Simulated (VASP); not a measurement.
# CsH (Pm-3m) in VASP: single point with LDA

Aim: the single point of CsH with LDA.

Everything below comes from runs of VASP 6.6.1. Logs are shortened: lines on timing, memory, paths and dates and some standing lists are left out, and cuts for length are marked.

## (1) The cell of the first run

Symmetry: Pm-3m, No. 221, cubic system. Conventional cell: a = 3.321 Å, b = 3.321 Å, c = 3.321 Å, α = 90.00°, β = 90.00°, γ = 90.00°. Within 3.8 Å of Cs (site symmetry m-3m) lie 8 H at 2.88 Å and 6 Cs at 3.32 Å. Within 3.8 Å of H (site symmetry m-3m) lie 8 Cs at 2.88 Å and 6 H at 3.32 Å.

## (2) Single point, LDA

INCAR

```
SYSTEM = CsH
ALGO = Normal ; EDIFF = 1E-6
ENCUT = 500 ; GGA = CA
GGA_COMPAT = .FALSE. ; ISIF = 2
ISMEAR = -1 ; LASPH = .TRUE.
LCHARG = .FALSE. ; LREAL = .FALSE.
LWAVE = .FALSE. ; NBANDS = 12
NELM = 120 ; PREC = Accurate
SIGMA = 0.02
```

KPOINTS

```
k-points
0
G
  6 6 6
  0 0 0
```

POSCAR

```
CsH
1.0
    3.3213365133      0.0000000000      0.0000000000
    0.0000000000      3.3213365133      0.0000000000
    0.0000000000      0.0000000000      3.3213365133
Cs H
1 1
Direct
    0.0000000000      0.0000000000      0.0000000000
    0.5000000000      0.5000000000      0.5000000000
```

Potentials or basis: VASP PAW LDA potentials, release 64 (Cs_sv, H).

Command:

```
cat potpaw_LDA.64/Cs_sv/POTCAR potpaw_LDA.64/H/POTCAR > POTCAR
mpirun -np 1 vasp_std > vasp.out
```

OUTCAR:

```text
SYSTEM = CsH
   EDIFF = 1E-6
   ENCUT = 500
   GGA = CA
   ISIF = 2
   ISMEAR = -1
   LASPH = .TRUE.
   LREAL = .FALSE.
   NELM = 120
   PREC = Accurate

 ion  position               nearest neighbor table
   1  0.000  0.000  0.000-
   2  0.500  0.500  0.500-

  LATTYP: Found a simple cubic cell.
 ALAT       =     3.3213365133

  Lattice vectors:

 A1 = (   3.3213365133,   0.0000000000,   0.0000000000)
 A2 = (   0.0000000000,   3.3213365133,   0.0000000000)
 A3 = (   0.0000000000,   0.0000000000,   3.3213365133)

Analysis of symmetry for initial positions (statically):
=====================================================================
 Subroutine PRICEL returns:
 Original cell was already a primitive cell.

 Routine SETGRP: Setting up the symmetry group for a
 simple cubic supercell.

 Subroutine GETGRP returns: Found 48 space group operations
 (whereof 48 operations were pure point group operations)
 out of a pool of 48 trial point group operations.

The static configuration has the point symmetry O_h .

Analysis of symmetry for dynamics (positions and initial velocities):
=====================================================================
 Subroutine PRICEL returns:
 Original cell was already a primitive cell.

 Routine SETGRP: Setting up the symmetry group for a
 simple cubic supercell.

 Subroutine GETGRP returns: Found 48 space group operations
 (whereof 48 operations were pure point group operations)
 out of a pool of 48 trial point group operations.

The dynamic configuration has the point symmetry O_h .

 Subroutine INISYM returns: Found 48 space group operations
 (whereof 48 operations are pure point group operations),
 and found     1 'primitive' translations

----------------------------------------------------------------------------------------

                                     Primitive cell

  volume of cell :      36.6386

  direct lattice vectors                    reciprocal lattice vectors
     3.321336513  0.000000000  0.000000000     0.301083614  0.000000000  0.000000000
     0.000000000  3.321336513  0.000000000     0.000000000  0.301083614  0.000000000
     0.000000000  0.000000000  3.321336513     0.000000000  0.000000000  0.301083614

  length of vectors
     3.321336513  3.321336513  3.321336513     0.301083614  0.301083614  0.301083614

  position of ions in fractional coordinates (direct lattice)
     0.000000000  0.000000000  0.000000000
     0.500000000  0.500000000  0.500000000

  ion indices of the primitive-cell ions
   primitive index   ion index
                 1           1
                 2           2

----------------------------------------------------------------------------------------

 KPOINTS: k-points

Automatic generation of k-mesh.
 Grid dimensions read from file:
 generate k-points for:    6    6    6

 Generating k-lattice:

  Cartesian coordinates                     Fractional coordinates (reciprocal lattice)
     0.050180602  0.000000000  0.000000000     0.166666667  0.000000000  0.000000000
     0.000000000  0.050180602  0.000000000     0.000000000  0.166666667  0.000000000
     0.000000000  0.000000000  0.050180602     0.000000000  0.000000000  0.166666667

  Length of vectors
     0.050180602  0.050180602  0.050180602

  Shift w.r.t. Gamma in fractional coordinates (k-lattice)
     0.000000000  0.000000000  0.000000000

 Subroutine IBZKPT returns following result:
 ===========================================

 Found     20 irreducible k-points:

 Following reciprocal coordinates:
            Coordinates               Weight
  0.000000  0.000000  0.000000      1.000000
  0.166667  0.000000  0.000000      6.000000
  0.333333  0.000000  0.000000      6.000000
  0.500000  0.000000  0.000000      3.000000
  0.166667  0.166667  0.000000     12.000000
  0.333333  0.166667  0.000000     24.000000
[... 12 lines left out ...]
  0.500000  0.500000  0.333333      6.000000
  0.500000  0.500000  0.500000      1.000000
   k-points           NKPTS =     20   k-points in BZ     NKDIM =     20   number of bands    NBANDS=     12
   number of dos      NEDOS =    301   number of ions     NIONS =      2
   total plane-waves  NPLWV =  13824
   dimension x,y,z NGX =    24 NGY =   24 NGZ =   24
   dimension x,y,z NGXF=    48 NGYF=   48 NGZF=   48
   ions per type =               1   1
   NGX,Y,Z   is equivalent  to a cutoff of  12.01, 12.01, 12.01 a.u.
   NGXF,Y,Z  is equivalent  to a cutoff of  24.03, 24.03, 24.03 a.u.
 SYSTEM =  CsH
   PREC   = accura    normal or accurate (medium, high low for compatibility)
   ISTART =      0    job   : 0-new  1-cont  2-samecut
   ICHARG =      2    charge: 1-file 2-atom 10-const
   ISPIN  =      1    spin polarized calculation?
   LNONCOLLINEAR =      F non collinear calculations
   LSORBIT =      F    spin-orbit coupling
   LASPH  =      T    aspherical Exc in radial PAW
   ENCUT  =  500.0 eV  36.75 Ry    6.06 a.u.   6.06  6.06  6.06*2*pi/ulx,y,z
   NELM   =    120;   NELMIN=  2; NELMDL= -5     # of ELM steps
   EDIFF  = 0.1E-05   stopping-criterion for ELM
   LREAL  =      F    real-space projection
   EDIFFG = 0.1E-04   stopping-criterion for IOM
   NSW    =      0    number of steps for IOM
   IBRION =     -1    ionic relax: 0-MD 1-quasi-New 2-CG
   NFREE  =      0    steps in history (QN), initial steepest desc. (CG)
   ISIF   =      2    stress and relaxation
   ISYM   =      2    0-nonsym 1-usesym 2-fastsym
   POTIM  = 0.5000    time-step for ionic-motion
   TEBEG  =    0.0;   TEEND  =   0.0 temperature during run
   PSTRESS=    0.0 pullay stress
   NELECT =      10.0000    total number of electrons
   NUPDOWN=      -1.0000    fix difference up-down
   EMIN   =  10.00;   EMAX   =-10.00  energy-range for DOS
   EFERMI =   0.00;   METHOD = LEGACY
   ISMEAR =    -1;   SIGMA  =   0.02  broadening in eV -4-tet -1-fermi 0-gaus
   EFERMI_NEDOS =   21; number of points for ismear=-14 and -15
   IALGO  =     38    algorithm
   IMIX   =      4    mixing-type and parameters
     AMIX     =   0.40;   BMIX     =  1.00
     AMIX_MAG =   1.60;   BMIX_MAG =  1.00
  volume/ion in A,a.u.               =      18.32       123.62
  Fermi-wavevector in a.u.,A,eV,Ry     =   1.061929  2.006754 15.343184  1.127692
  Thomas-Fermi vector in A             =   2.197362
   LORBIT       =      0    0 simple, 1 ext, 2 COOP (PROOUT), +10 PAW based schemes
   GGA     = CA    functional components
   LHFCALC =     F    Hartree Fock is set to
   AEXX    =    0.0000 exact exchange contribution
   IVDW    =     0    specifies the selected vdW correction
   LEPSILON=     F    determine dielectric tensor
   LRPA    =     F    only Hartree local field effects (RPA)
 non-spin polarized calculation
  energy-cutoff  :      500.00
  volume of cell :       36.64
 maximum number of plane-waves:       952
   NGX = 13   NGY = 13   NGZ = 13

 number of electron      10.0000000 magnetization

 number of electron       9.9999995 magnetization

 Free energy of the ion-electron system (eV)
  ---------------------------------------------------
  ext. energy  EPLUGINS =         0.00000000
  ---------------------------------------------------
  free energy    TOTEN  =        -4.64901506 eV

  energy without entropy =       -4.64901506  energy(sigma->0) =       -4.64901506

 E-fermi :   3.6088     XC(G=0):  -9.8748

 val. band max:        3.1777626226   @ k =   0.5000   0.0000   0.0000
 cond. band min:       4.6823073117   @ k =   0.5000   0.5000   0.5000
 fundamental gap:      1.5045446891
 Fermi energy:         3.6087908705

 k-point     1 :       0.0000    0.0000    0.0000
  band No.  band energies     occupation
      1     -19.3412      2.00000
      2      -4.0800      2.00000
      3      -4.0800      2.00000
      4      -4.0800      2.00000
      5       0.4720      2.00000
      6       5.6674      0.00000
      7       5.6674      0.00000
      8      13.9049      0.00000
      9      15.0529      0.00000
     10      15.0529      0.00000
     11      15.0529      0.00000
     12      15.8810      0.00000

 k-point     2 :       0.1667    0.0000    0.0000
  band No.  band energies     occupation
      1     -19.2070      2.00000
      2      -5.3623      2.00000
      3      -3.9712      2.00000
      4      -3.9712      2.00000
      5       1.2264      2.00000
      6       5.9097      0.00000
      7       6.8885      0.00000
      8      12.3038      0.00000
      9      12.5441      0.00000
     10      12.5441      0.00000
     11      15.2269      0.00000
     12      17.1184      0.00000

 k-point     3 :       0.3333    0.0000    0.0000
  band No.  band energies     occupation
      1     -18.9152      2.00000
      2      -7.1562      2.00000
      3      -3.7396      2.00000
      4      -3.7396      2.00000
      5       2.3967      2.00000
      6       6.4994      0.00000
      7       7.1766      0.00000
      8      10.4198      0.00000
      9      10.4198      0.00000
     10      13.6862      0.00000
     11      14.3707      0.00000
     12      15.6223      0.00000
[... 226 lines left out ...]
 k-point    19 :       0.5000    0.5000    0.3333
  band No.  band energies     occupation
      1     -17.8134      2.00000
      2      -6.5409      2.00000
      3      -6.5409      2.00000
      4      -5.7076      2.00000
      5       1.5689      2.00000
      6       5.5537      0.00000
      7       5.5537      0.00000
      8       6.2564      0.00000
      9      14.3480      0.00000
     10      18.8170      0.00000
     11      18.8170      0.00000
     12      18.8205      0.00000

 k-point    20 :       0.5000    0.5000    0.5000
  band No.  band energies     occupation
      1     -17.6687      2.00000
      2      -6.3683      2.00000
      3      -6.3683      2.00000
      4      -6.3683      2.00000
      5       2.5161      2.00000
      6       4.6823      0.00000
      7       4.6823      0.00000
      8       4.6823      0.00000
      9      18.9731      0.00000
     10      18.9731      0.00000
     11      19.8260      0.00000
     12      19.8260      0.00000

------------------------ aborting loop because EDIFF is reached ----------------------------------------

  FORCE on cell =-STRESS in cart. coord.  units (eV):
  Direction    XX          YY          ZZ          XY          YZ          ZX
  --------------------------------------------------------------------------------------
  -------------------------------------------------------------------------------------
  Total        2.4235171      2.4235171      2.4235171     -0.0000000     -0.0000000      0.0000000
  in kB      105.9785659    105.9785659    105.9785659     -0.0000000     -0.0000000      0.0000000
  external PRESSURE =     105.9785659 kB  Pullay stress =       0.0000000 kB

 VOLUME and BASIS-vectors are now :
 -----------------------------------------------------------------------------
  energy-cutoff  :      500.00
  volume of cell :       36.64
      direct lattice vectors                 reciprocal lattice vectors
     3.321336513  0.000000000  0.000000000     0.301083614  0.000000000  0.000000000
     0.000000000  3.321336513  0.000000000     0.000000000  0.301083614  0.000000000
     0.000000000  0.000000000  3.321336513     0.000000000  0.000000000  0.301083614

 POSITION                                       TOTAL-FORCE (eV/Angst)
 -----------------------------------------------------------------------------------
      0.00000      0.00000      0.00000         0.000000      0.000000      0.000000
      1.66067      1.66067      1.66067         0.000000      0.000000      0.000000
 -----------------------------------------------------------------------------------
    total drift:                                0.000000      0.000000      0.000000

  FREE ENERGIE OF THE ION-ELECTRON SYSTEM (eV)
  ---------------------------------------------------
  free  energy   TOTEN  =        -4.6490150618 eV

  energy  without entropy=       -4.6490150618  energy(sigma->0) =       -4.64901506
```

Run time: 4.8 s. Hardware: 1 thread of Intel Xeon (Emerald Rapids), shared host; peak memory 0.13 GiB.

Results:

```
Free energy            : -4.6490 eV
Pressure               : 10.6 GPa
Band gap on the k mesh : 1.50 eV (least direct gap 2.17 eV)
```

Levels at points of the mesh, in eV from the valence-band top:
```tsv
k point	band 3	band 4	band 5	band 6	band 7	band 8
(0.00, 0.00, 0.00)	-7.26	-7.26	-2.71	2.49	2.49	10.73
(0.50, 0.00, 0.00)	-6.79	-6.79	0.00	3.05	3.70	6.46
(0.50, 0.50, 0.00)	-10.17	-6.38	-2.90	4.95	7.61	7.93
(0.50, 0.50, 0.50)	-9.55	-9.55	-0.66	1.50	1.50	1.50
```

Caveat: the cell stands under pressure; spin-orbit coupling is left out, which moves the levels of the heavy elements.
